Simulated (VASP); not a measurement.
Set up this calculation in VASP 6.6.1, as the native input.

* Task: single point
* Functional: PBE
* Potentials or basis: VASP PAW PBE potentials, release 64 (Sr_sv, Ca_sv, V_sv, C, N)
* Cutoff: 520 eV
* k mesh: 4 × 4 × 4
* Occupations: gaussian, width 0.1 eV
* Spin: collinear spin, ferromagnetic start
* Starting moments: [0.0, 0.0, 0.0, 2.0, 0.0, 0.0, 0.0, 0.0, 0.0, 0.0, 0.0, 0.0, 0.0, 0.0, 0.0, 0.0] μB
* Dipole correction: no
* Further INCAR settings: LREAL = Auto; ALGO = Normal; EDIFF = 1e-06; NBANDS = 66

The structure of Sr2CaVC6N6 lies in POSCAR:

```
Sr2CaVC6N6
1.0
    0.0000000000      5.6479038007      5.6479038007
    5.6479038007      0.0000000000      5.6479038007
    5.6479038007      5.6479038007      0.0000000000
Sr Ca V C N
2 1 1 6 6
Direct
    0.2500000000      0.2500000000      0.2500000000
    0.7500000000      0.7500000000      0.7500000000
    0.0000000000      0.0000000000      0.0000000000
    0.5000000000      0.5000000000      0.5000000000
    0.7798789756      0.2201210244      0.2201210244
    0.2201210244      0.7798789756      0.2201210244
    0.2201210244      0.2201210244      0.7798789756
    0.2201210244      0.7798789756      0.7798789756
    0.7798789756      0.2201210244      0.7798789756
    0.7798789756      0.7798789756      0.2201210244
    0.6750476669      0.3249523331      0.3249523331
    0.3249523331      0.6750476669      0.3249523331
    0.3249523331      0.3249523331      0.6750476669
    0.3249523331      0.6750476669      0.6750476669
    0.6750476669      0.3249523331      0.6750476669
    0.6750476669      0.6750476669      0.3249523331
```

These files were run (other wordings do the same):

INCAR

```
  PREC = Accurate
  ENCUT = 520
  EDIFF = 1E-6
  ISMEAR = 0
  SIGMA = 0.1
  LREAL = Auto
  LASPH = T
  NELM = 150
  ALGO = Normal
  ISIF = 2
  LWAVE = F
  LCHARG = F
  ISPIN = 2
  MAGMOM = 0 0 0 2 0 0 0 0 0 0 0 0 0 0 0 0
  LORBIT = 11
  LMAXMIX = 4
  GGA = PE
  NBANDS = 66
```

KPOINTS

```
Automatic mesh
0
Gamma
  4 4 4
```

Potentials or basis: VASP PAW PBE potentials, release 64 (Sr_sv, Ca_sv, V_sv, C, N).

Run with:

```bash
$ cat potpaw_PBE.64/Sr_sv/POTCAR potpaw_PBE.64/Ca_sv/POTCAR potpaw_PBE.64/V_sv/POTCAR potpaw_PBE.64/C/POTCAR potpaw_PBE.64/N/POTCAR > POTCAR
$ mpirun -np 1 vasp_std > vasp.out
```

Results of the run:

| Item | Value |
| --- | --- |
| Pressure | -0.1 GPa |
| Largest force | 0.957 eV/Å |
| Net moment | 0.00 μB per cell |
| Valence electrons inside the program's atomic spheres | Sr 7.77; Ca 8.19; V 11.68; C 2.55; N 3.90 |

Caveat: the moments typed at the start vanished in this run.

Run time: 18 min on 1 thread of Intel(R) Xeon(R) Processor (Emerald Rapids), on a shared host, peak memory 0.83 GiB.
